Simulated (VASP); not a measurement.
# Mo (P6/mmm) in VASP: further runs, part 2 of 2

VASP 6.6.1.

**3. Single point, PBEsol (strain +0.050 along x and y, +0.050 along z)**

INCAR

```
SYSTEM = Mo
PREC = Accurate
ENCUT = 520
EDIFF = 1E-6
ISMEAR = 0
SIGMA = 0.15
LREAL = .False.
LASPH = .True.
NELM = 100
ALGO = Fast
ISIF = 2
LWAVE = .False.
LCHARG = .False.
GGA = PS
NBANDS = 13
```

KPOINTS

```
regular mesh
0
Gamma
  18 18 18
  0 0 0
```

POSCAR

```
Mo
1.0
    2.8722859171      0.0000000000      0.0000000000
   -1.4361429585      2.4874725711      0.0000000000
    0.0000000000      0.0000000000      2.6829397350
Mo
1
Direct
    0.0000000000      0.0000000000      0.5000000000
```

Potentials or basis: VASP PAW PBE potentials, release 64 (Mo_sv).

Started as:

```bash
$ cat potpaw_PBE.64/Mo_sv/POTCAR > POTCAR
$ mpirun -np 1 vasp_std > vasp.out
```

OUTCAR:

```text
SYSTEM = Mo
   PREC = Accurate
   ENCUT = 520
   EDIFF = 1E-6
   ISMEAR = 0
   LREAL = .False.
   LASPH = .True.
   NELM = 100
   ISIF = 2
   GGA = PS

 ion  position               nearest neighbor table
   1  0.000  0.000  0.500-

  LATTYP: Found a hexagonal cell.
 ALAT       =     2.8722859171
 C/A-ratio  =     0.9340782263

  Lattice vectors:

 A1 = (   2.8722859171,   0.0000000000,   0.0000000000)
 A2 = (  -1.4361429585,   2.4874725711,   0.0000000000)
 A3 = (   0.0000000000,   0.0000000000,   2.6829397350)

Analysis of symmetry for initial positions (statically):
=====================================================================
 Subroutine PRICEL returns:
 Original cell was already a primitive cell.

 Routine SETGRP: Setting up the symmetry group for a
 hexagonal supercell.

 Subroutine GETGRP returns: Found 24 space group operations
 (whereof 24 operations were pure point group operations)
 out of a pool of 24 trial point group operations.

The static configuration has the point symmetry D_6h.

Analysis of symmetry for dynamics (positions and initial velocities):
=====================================================================
 Subroutine PRICEL returns:
 Original cell was already a primitive cell.

 Routine SETGRP: Setting up the symmetry group for a
 hexagonal supercell.

 Subroutine GETGRP returns: Found 24 space group operations
 (whereof 24 operations were pure point group operations)
 out of a pool of 24 trial point group operations.

The dynamic configuration has the point symmetry D_6h.

 Subroutine INISYM returns: Found 24 space group operations
 (whereof 24 operations are pure point group operations),
 and found     1 'primitive' translations

----------------------------------------------------------------------------------------

                                     Primitive cell

[... 110 lines left out ...]
  Fermi-wavevector in a.u.,A,eV,Ry     =   1.474298  2.786019 29.572997  2.173554
  Thomas-Fermi vector in A             =   2.589086
   LORBIT       =      0    0 simple, 1 ext, 2 COOP (PROOUT), +10 PAW based schemes
   GGA     = PS    functional components
   LHFCALC =     F    Hartree Fock is set to
   AEXX    =    0.0000 exact exchange contribution
   IVDW    =     0    specifies the selected vdW correction
   LEPSILON=     F    determine dielectric tensor
   LRPA    =     F    only Hartree local field effects (RPA)
 non-spin polarized calculation
 RMM-DIIS sequential band-by-band and
 Gauss-broadening in eV      SIGMA  =   0.15
  energy-cutoff  :      520.00
  volume of cell :       19.17
 maximum number of plane-waves:       538
 NGX is ok and might be reduce to    24

 number of electron      14.0000001 magnetization

 Free energy of the ion-electron system (eV)
  ---------------------------------------------------
  ext. energy  EPLUGINS =         0.00000000
  ---------------------------------------------------
  free energy    TOTEN  =       -10.60501653 eV

  energy without entropy =      -10.59412992  energy(sigma->0) =      -10.59957323

 E-fermi :   9.3579     XC(G=0): -12.3272

 val. band max:        9.3547632892   @ k =   0.2778   0.1111   0.3333
 cond. band min:       9.3712307742   @ k =   0.1111   0.0556   0.1111
 fundamental gap:      0.0164674850
 Fermi energy:         9.3578557073

 k-point     1 :       0.0000    0.0000    0.0000
  band No.  band energies     occupation
      1     -51.6129      2.00000
      2     -25.1711      2.00000
      3     -25.1711      2.00000
      4     -25.1561      2.00000
      5       3.0387      2.00000
      6       5.7515      2.00000
      7       8.6597      2.00000
      8       8.6597      2.00000
      9      12.6670      0.00000
     10      12.6670      0.00000
     11      22.2053      0.00000
     12      23.8747      0.00000
     13      28.2185      0.00000
[... 354 lines left out ...]
  band No.  band energies     occupation
      1     -51.4880      2.00000
      2     -25.9863      2.00000
      3     -25.4345      2.00000
      4     -25.0608      2.00000
      5       5.6029      2.00000
      6       6.6084      2.00000
      7       9.2519      1.68219
      8      10.3385      0.00000
      9      11.9449      0.00000
     10      13.4400      0.00000
     11      17.8376      0.00000
     12      20.7817      0.00000
     13      25.9110      0.00000

 [... further k-points ...]
[... 5 lines left out ...]
  --------------------------------------------------------------------------------------
  -------------------------------------------------------------------------------------
  Total       -2.9294056     -2.9294056     -3.5099242     -0.0000000     -0.0000000      0.0000000
  in kB     -244.8461102   -244.8461102   -293.3671142     -0.0000000     -0.0000000      0.0000000
  external PRESSURE =    -261.0197782 kB  Pullay stress =       0.0000000 kB

 VOLUME and BASIS-vectors are now :
 -----------------------------------------------------------------------------
  energy-cutoff  :      520.00
  volume of cell :       19.17
      direct lattice vectors                 reciprocal lattice vectors
     2.872285917  0.000000000  0.000000000     0.348154755  0.201007242  0.000000000
    -1.436142959  2.487472571  0.000000000     0.000000000  0.402014483  0.000000000
     0.000000000  0.000000000  2.682939735     0.000000000  0.000000000  0.372725480

 POSITION                                       TOTAL-FORCE (eV/Angst)
 -----------------------------------------------------------------------------------
      0.00000      0.00000      1.34147         0.000000      0.000000      0.000000
 -----------------------------------------------------------------------------------
    total drift:                               -0.000000      0.000000     -0.000000

  FREE ENERGIE OF THE ION-ELECTRON SYSTEM (eV)
  ---------------------------------------------------
  free  energy   TOTEN  =       -10.6050165349 eV

  energy  without entropy=      -10.5941299174  energy(sigma->0) =      -10.59957323
```

OSZICAR:

```text
N       E                     dE             d eps       ncg     rms          rms(c)
DAV:   1     0.109949983362E+03    0.10995E+03   -0.91478E+03  9737   0.109E+03
DAV:   2    -0.977245978184E+01   -0.11972E+03   -0.11589E+03 10865   0.322E+02
DAV:   3    -0.112743596034E+02   -0.15019E+01   -0.14927E+01 11290   0.369E+01
DAV:   4    -0.112791233996E+02   -0.47638E-02   -0.47635E-02 10935   0.234E+00
DAV:   5    -0.112791630938E+02   -0.39694E-04   -0.39694E-04 11540   0.185E-01    0.103E+01
RMM:   6    -0.106697590711E+02    0.60940E+00   -0.79904E-01  9635   0.791E+00    0.262E+00
RMM:   7    -0.106088976619E+02    0.60861E-01   -0.17565E-01  9841   0.351E+00    0.103E+00
RMM:   8    -0.106054412991E+02    0.34564E-02   -0.12116E-02 10567   0.119E+00    0.175E-01
RMM:   9    -0.106050234894E+02    0.41781E-03   -0.12203E-03 10855   0.358E-01    0.324E-02
RMM:  10    -0.106050170118E+02    0.64776E-05   -0.26097E-04 10979   0.168E-01    0.336E-02
RMM:  11    -0.106050171829E+02   -0.17111E-06   -0.25668E-05 10882   0.618E-02    0.452E-03
RMM:  12    -0.106050165349E+02    0.64802E-06   -0.42390E-06  9615   0.262E-02
   1 F= -.10605017E+02 E0= -.10599573E+02  d E =-.108866E-01
```

It took 31 s on 1 thread of Intel Xeon Platinum 8559C (Emerald Rapids), shared host; peak memory 0.2 GiB.

Results:

```yaml
Free_energy: -10.6050 eV
Pressure: -26.1 GPa
Band_gap_on_the_k_mesh: zero (bands 7 and 8 overlap by 1.44 eV)
```

Caveat: the cell differs from its parent crystal (strain +0.050 along x and y, +0.050 along z); the cell stands under tension; the PAW data sets were made with another functional, which shifts forces and pressure a little.
